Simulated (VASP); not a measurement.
Wanted: the native input for a VASP 6.6.1 run.

- Task: single point
- Functional: PBE
- Potentials or basis: VASP PAW PBE potentials, release 64 (Cr_pv, O)
- Cutoff: 600 eV
- k mesh: 18 × 18 × 8
- Occupations: gaussian, width 0.1 eV
- Spin: collinear spin, ferromagnetic start
- Starting moments: [2.18, 0.28, 0.28] μB
- Fixed moment: 3 μB
- Dipole correction: no
- Further INCAR settings: ALGO = Normal; EDIFF = 1e-06; NBANDS = 23

The structure of CrO2 lies in POSCAR:

```
CrO2
1.0
    2.8937217999      0.0000000000      0.0000000000
   -1.4468609000      2.5060365902      0.0000000000
    0.0000000000      0.0000000000      5.3431273234
Cr O
1 2
Direct
    0.0000000000      0.0000000000      0.0000000000
    0.3333333333      0.6666666667      0.1774269764
    0.6666666667      0.3333333333      0.8225730236
```

These files were run (other wordings do the same):

INCAR

```
SYSTEM = CrO2
ALGO     = Normal         ! electronic algorithm
EDIFF    = 1E-6           ! SCF threshold, eV
ENCUT    = 600            ! plane-wave cutoff, eV
GGA      = PE             ! functional
GGA_COMPAT= .FALSE.      
ISIF     = 2              ! what is computed and relaxed
ISMEAR   = 0              ! smearing method
ISPIN    = 2              ! spin polarisation
LASPH    = .TRUE.         ! aspherical terms in the spheres
LCHARG   = .TRUE.         ! write CHGCAR
LELF     = .TRUE.         ! ELF
LMAXMIX  = 4              ! l up to which the mixer works
LORBIT   = 11             ! projections on sites
LREAL    = .FALSE.        ! projectors in reciprocal space
LVHAR    = .TRUE.       
LWAVE    = .FALSE.        ! write WAVECAR
MAGMOM   = 2.18 0.28 0.28 ! initial moments
NBANDS   = 23             ! bands
NELM     = 200            ! most SCF steps
NUPDOWN  = 3.0            ! fixed moment
PREC     = Accurate       ! precision mode
SIGMA    = 0.1            ! smearing width, eV
```

KPOINTS

```
k-points
0
G
  18 18 8
  0 0 0
```

Potentials or basis: VASP PAW PBE potentials, release 64 (Cr_pv, O).

The run is started by

```sh
$ cat potpaw_PBE.64/Cr_pv/POTCAR potpaw_PBE.64/O/POTCAR > POTCAR
$ mpirun -np 1 vasp_std > vasp.out
```

Results of the run:

```
Pressure                                              : 8.4 GPa
Largest force                                         : 0.337 eV/Å
Net moment                                            : 3.00 μB per cell
Site moments                                          : Cr +2.36; O +0.23 μB
Valence electrons inside the program's atomic spheres : Cr 10.93; O 4.99
```

Caveat: the stress differs along the axes, from 2 to 12 GPa; the total moment is fixed, so each spin has its own Fermi level and the state may be an excited one; a cell with one magnetic atom can't hold antiferromagnetic order, which such compounds often take.

Wall time 16 min on 1 thread of Oxide Virtual Turin-like Processor, on a shared host, peak memory 0.47 GiB.
